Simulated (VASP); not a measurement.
GaSb: single point with PBE

GaSb:

```
CELL_PARAMETERS angstrom
0.00000 3.10703 3.10703
3.10703 0.00000 3.10703
3.10703 3.10703 0.00000
ATOMIC_POSITIONS crystal
Ga 0.00000 0.00000 0.00000
Sb 0.25000 0.25000 0.25000
```

```yaml
Program: VASP 6.6.1
Task: single point
Functional: PBE
Potentials_or_basis: VASP PAW PBE potentials, release 64 (Ga_d, Sb)
Cutoff: 400 eV
k_mesh: 12 × 12 × 12
Occupations: gaussian, width 0.1 eV
Spin: no spin polarisation
Dipole_correction: no
k_mesh_for_the_DOS: 18 × 18 × 18
Occupations_for_the_DOS: tetrahedron
Further_INCAR_settings: ALGO = Normal; EDIFF = 1e-06; NBANDS = 16
```

```
Valence electrons inside the program's atomic spheres : Ga 11.59; Sb 2.47
```

Levels at points of the mesh, in eV from the Fermi level:
```tsv
k point	band 7	band 8	band 9	band 10	band 11	band 12
(0.00, 0.00, 0.00)	-0.29	0.00	0.00	0.00	2.79	2.79
(0.50, 0.00, 0.00)	-6.14	-1.08	-1.08	0.31	3.74	3.74
(0.50, 0.50, 0.00)	-6.61	-2.42	-2.42	0.95	1.34	8.38
```

It took 100 s on 1 thread of Intel Xeon 8481C, with other jobs on the host, peak memory 0.26 GiB.

Caveat: spin-orbit coupling is left out, which moves the levels of the heavy elements.
